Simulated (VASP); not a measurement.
# CdSe in VASP: further runs, part 3 of 4

VASP 6.6.1. The steps go on from the part before.

**4. Single point, LDA**

This run uses another cell than the first one, of 23.74 Å³/atom.

Contents of INCAR:

```
SYSTEM = CdSe
  ALGO = Normal
  EDIFF = 1E-6
  ENCUT = 500
  GGA_COMPAT = .FALSE.
  ISIF = 2
  ISMEAR = 0
  LASPH = .TRUE.
  LCHARG = .TRUE.
  LELF = .TRUE.
  LREAL = .FALSE.
  LVHAR = .TRUE.
  LWAVE = .FALSE.
  NBANDS = 16
  NELM = 120
  PREC = Accurate
  SIGMA = 0.02
```

Contents of KPOINTS:

```
k-points
0
G
  12 12 12
  0 0 0
```

Contents of POSCAR:

```
CdSe
1.0
    0.0000000000      2.8739580000      2.8739580000
    2.8739580000      0.0000000000      2.8739580000
    2.8739580000      2.8739580000      0.0000000000
Cd Se
1 1
Direct
    0.0000000000      0.0000000000      0.0000000000
    0.5000000000      0.5000000000      0.5000000000
```

Potentials or basis: VASP PAW LDA potentials, release 64 (Cd, Se).

On the command line:

```
$ cat potpaw_LDA.64/Cd/POTCAR potpaw_LDA.64/Se/POTCAR > POTCAR
$ mpirun -np 1 vasp_std > vasp.out
```

OUTCAR:

```text
SYSTEM = CdSe
   EDIFF = 1E-6
   ENCUT = 500
   ISIF = 2
   ISMEAR = 0
   LASPH = .TRUE.
   LREAL = .FALSE.
   NELM = 120
   PREC = Accurate

 ion  position               nearest neighbor table
   1  0.000  0.000  0.000-   2 2.87   2 2.87   2 2.87   2 2.87   2 2.87   2 2.87
   2  0.500  0.500  0.500-   1 2.87   1 2.87   1 2.87   1 2.87   1 2.87   1 2.87

  LATTYP: Found a face centered cubic cell.
 ALAT       =     5.7479160000

  Lattice vectors:

 A1 = (   0.0000000000,   2.8739580000,   2.8739580000)
 A2 = (   2.8739580000,   0.0000000000,   2.8739580000)
 A3 = (   2.8739580000,   2.8739580000,   0.0000000000)

Analysis of symmetry for initial positions (statically):
=====================================================================
 Subroutine PRICEL returns:
 Original cell was already a primitive cell.

 Routine SETGRP: Setting up the symmetry group for a
 face centered cubic supercell.

 Subroutine GETGRP returns: Found 48 space group operations
 (whereof 48 operations were pure point group operations)
 out of a pool of 48 trial point group operations.

The static configuration has the point symmetry O_h .

Analysis of symmetry for dynamics (positions and initial velocities):
=====================================================================
 Subroutine PRICEL returns:
 Original cell was already a primitive cell.

 Routine SETGRP: Setting up the symmetry group for a
 face centered cubic supercell.

 Subroutine GETGRP returns: Found 48 space group operations
 (whereof 48 operations were pure point group operations)
 out of a pool of 48 trial point group operations.

The dynamic configuration has the point symmetry O_h .

 Subroutine INISYM returns: Found 48 space group operations
 (whereof 48 operations are pure point group operations),
 and found     1 'primitive' translations

----------------------------------------------------------------------------------------

                                     Primitive cell

  volume of cell :      47.4757

  direct lattice vectors                    reciprocal lattice vectors
     0.000000000  2.873958000  2.873958000    -0.173976098  0.173976098  0.173976098
     2.873958000  0.000000000  2.873958000     0.173976098 -0.173976098  0.173976098
     2.873958000  2.873958000  0.000000000     0.173976098  0.173976098 -0.173976098

  length of vectors
     4.064390381  4.064390381  4.064390381     0.301335442  0.301335442  0.301335442

  position of ions in fractional coordinates (direct lattice)
     0.000000000  0.000000000  0.000000000
     0.500000000  0.500000000  0.500000000

  ion indices of the primitive-cell ions
   primitive index   ion index
                 1           1
                 2           2

----------------------------------------------------------------------------------------

 KPOINTS: k-points

Automatic generation of k-mesh.
 Grid dimensions read from file:
 generate k-points for:   12   12   12

 Generating k-lattice:

  Cartesian coordinates                     Fractional coordinates (reciprocal lattice)
    -0.014498008  0.014498008  0.014498008     0.083333333  0.000000000  0.000000000
     0.014498008 -0.014498008  0.014498008     0.000000000  0.083333333  0.000000000
     0.014498008  0.014498008 -0.014498008     0.000000000  0.000000000  0.083333333

  Length of vectors
     0.025111287  0.025111287  0.025111287

  Shift w.r.t. Gamma in fractional coordinates (k-lattice)
     0.000000000  0.000000000  0.000000000

 Subroutine IBZKPT returns following result:
 ===========================================

 Found     72 irreducible k-points:

 Following reciprocal coordinates:
            Coordinates               Weight
  0.000000  0.000000  0.000000      1.000000
  0.083333  0.000000  0.000000      8.000000
  0.166667  0.000000  0.000000      8.000000
  0.250000  0.000000  0.000000      8.000000
  0.333333  0.000000  0.000000      8.000000
  0.416667  0.000000  0.000000      8.000000
[... 16 lines left out ...]
  0.500000  0.166667  0.000000     24.000000
 -0.416667  0.166667  0.000000     24.000000
 [... further k-points ...]
   k-points           NKPTS =     72   k-points in BZ     NKDIM =     72   number of bands    NBANDS=     16
   number of dos      NEDOS =    301   number of ions     NIONS =      2
   total plane-waves  NPLWV =  27000
   dimension x,y,z NGX =    30 NGY =   30 NGZ =   30
   dimension x,y,z NGXF=    60 NGYF=   60 NGZF=   60
   ions per type =               1   1
   NGX,Y,Z   is equivalent  to a cutoff of  12.27, 12.27, 12.27 a.u.
   NGXF,Y,Z  is equivalent  to a cutoff of  24.54, 24.54, 24.54 a.u.
 SYSTEM =  CdSe
   PREC   = accura    normal or accurate (medium, high low for compatibility)
   ISTART =      0    job   : 0-new  1-cont  2-samecut
   ICHARG =      2    charge: 1-file 2-atom 10-const
   ISPIN  =      1    spin polarized calculation?
   LNONCOLLINEAR =      F non collinear calculations
   LSORBIT =      F    spin-orbit coupling
   LASPH  =      T    aspherical Exc in radial PAW
   ENCUT  =  500.0 eV  36.75 Ry    6.06 a.u.   7.41  7.41  7.41*2*pi/ulx,y,z
   NELM   =    120;   NELMIN=  2; NELMDL= -5     # of ELM steps
   EDIFF  = 0.1E-05   stopping-criterion for ELM
   LREAL  =      F    real-space projection
   EDIFFG = 0.1E-04   stopping-criterion for IOM
   NSW    =      0    number of steps for IOM
   IBRION =     -1    ionic relax: 0-MD 1-quasi-New 2-CG
   NFREE  =      0    steps in history (QN), initial steepest desc. (CG)
   ISIF   =      2    stress and relaxation
   ISYM   =      2    0-nonsym 1-usesym 2-fastsym
   POTIM  = 0.5000    time-step for ionic-motion
   TEBEG  =    0.0;   TEEND  =   0.0 temperature during run
   PSTRESS=    0.0 pullay stress
   NELECT =      18.0000    total number of electrons
   NUPDOWN=      -1.0000    fix difference up-down
   EMIN   =  10.00;   EMAX   =-10.00  energy-range for DOS
   EFERMI =   0.00;   METHOD = LEGACY
   ISMEAR =     0;   SIGMA  =   0.02  broadening in eV -4-tet -1-fermi 0-gaus
   EFERMI_NEDOS =   21; number of points for ismear=-14 and -15
   IALGO  =     38    algorithm
   IMIX   =      4    mixing-type and parameters
     AMIX     =   0.40;   BMIX     =  1.00
     AMIX_MAG =   1.60;   BMIX_MAG =  1.00
  volume/ion in A,a.u.               =      23.74       160.19
  Fermi-wavevector in a.u.,A,eV,Ry     =   1.184882  2.239103 19.101849  1.403946
  Thomas-Fermi vector in A             =   2.321088
   LORBIT       =      0    0 simple, 1 ext, 2 COOP (PROOUT), +10 PAW based schemes
   GGA     = CA    functional components
   LHFCALC =     F    Hartree Fock is set to
   AEXX    =    0.0000 exact exchange contribution
   IVDW    =     0    specifies the selected vdW correction
   LEPSILON=     F    determine dielectric tensor
   LRPA    =     F    only Hartree local field effects (RPA)
 non-spin polarized calculation
 Gauss-broadening in eV      SIGMA  =   0.02
  energy-cutoff  :      500.00
  volume of cell :       47.48
 maximum number of plane-waves:      1243
 NGX is ok and might be reduce to    30

 number of electron      18.0000005 magnetization

 Free energy of the ion-electron system (eV)
  ---------------------------------------------------
  ext. energy  EPLUGINS =         0.00000000
  ---------------------------------------------------
  free energy    TOTEN  =        -6.52403448 eV

  energy without entropy =       -6.52371806  energy(sigma->0) =       -6.52387627

 E-fermi :   2.1358     XC(G=0): -10.3265

 val. band max:        2.1186273289   @ k =  -0.1667   0.1667   0.0000
 cond. band min:       2.1364409869   @ k =  -0.3333   0.0833   0.0000
 fundamental gap:      0.0178136580
 Fermi energy:         2.1357763495

 k-point     1 :       0.0000    0.0000    0.0000
  band No.  band energies     occupation
      1     -10.7744      2.00000
      2      -5.7338      2.00000
      3      -5.7338      2.00000
      4      -5.7135      2.00000
      5      -5.7135      2.00000
      6      -5.7135      2.00000
[... 8 lines left out ...]
     15      11.7128      0.00000
     16      11.7128      0.00000
[... 419 lines left out ...]
 k-point    24 :      -0.4167    0.1667    0.0000
  band No.  band energies     occupation
      1      -9.8756      2.00000
      2      -5.9146      2.00000
      3      -5.8436      2.00000
      4      -5.7719      2.00000
      5      -5.5751      2.00000
      6      -5.5496      2.00000
[... 8 lines left out ...]
     15      14.0806      0.00000
     16      14.3469      0.00000

 [... further k-points ...]

------------------------ aborting loop because EDIFF is reached ----------------------------------------

  FORCE on cell =-STRESS in cart. coord.  units (eV):
  Direction    XX          YY          ZZ          XY          YZ          ZX
  --------------------------------------------------------------------------------------
  -------------------------------------------------------------------------------------
  Total       -1.6724406     -1.6724406     -1.6724406      0.0000000      0.0000000      0.0000000
  in kB      -56.4403948    -56.4403948    -56.4403948      0.0000000      0.0000000      0.0000000
  external PRESSURE =     -56.4403948 kB  Pullay stress =       0.0000000 kB

 VOLUME and BASIS-vectors are now :
 -----------------------------------------------------------------------------
  energy-cutoff  :      500.00
  volume of cell :       47.48
      direct lattice vectors                 reciprocal lattice vectors
     0.000000000  2.873958000  2.873958000    -0.173976098  0.173976098  0.173976098
     2.873958000  0.000000000  2.873958000     0.173976098 -0.173976098  0.173976098
     2.873958000  2.873958000  0.000000000     0.173976098  0.173976098 -0.173976098

 POSITION                                       TOTAL-FORCE (eV/Angst)
 -----------------------------------------------------------------------------------
      0.00000      0.00000      0.00000         0.000000     -0.000000      0.000000
      2.87396      2.87396      2.87396        -0.000000      0.000000     -0.000000
 -----------------------------------------------------------------------------------
    total drift:                               -0.000000      0.000000      0.000000

  FREE ENERGIE OF THE ION-ELECTRON SYSTEM (eV)
  ---------------------------------------------------
  free  energy   TOTEN  =        -6.5240344766 eV

  energy  without entropy=       -6.5237180625  energy(sigma->0) =       -6.52387627
```

Run time: 97 s. Hardware: 1 thread of Intel Xeon 8259CL, shared host; peak memory 0.19 GiB.

Results:

```
Free energy            : -6.5240 eV
Pressure               : -5.6 GPa
Band gap on the k mesh : zero (bands 9 and 10 overlap by 0.62 eV)
```

Levels at points of the mesh, in eV from the Fermi level:
```csv
k point,band 7,band 8,band 9,band 10,band 11,band 12
"(0.00, 0.00, 0.00)",-0.60,-0.60,-0.60,-0.11,8.65,8.65
"(0.50, 0.00, 0.00)",-4.97,-0.02,-0.02,2.90,5.17,5.17
"(0.50, 0.50, 0.00)",-4.09,-2.05,-2.05,-0.61,5.45,9.55
```

Caveat: the cell stands under tension; semilocal functionals underestimate gaps, and a narrow one can read as zero.

[end of part 3 of 4]
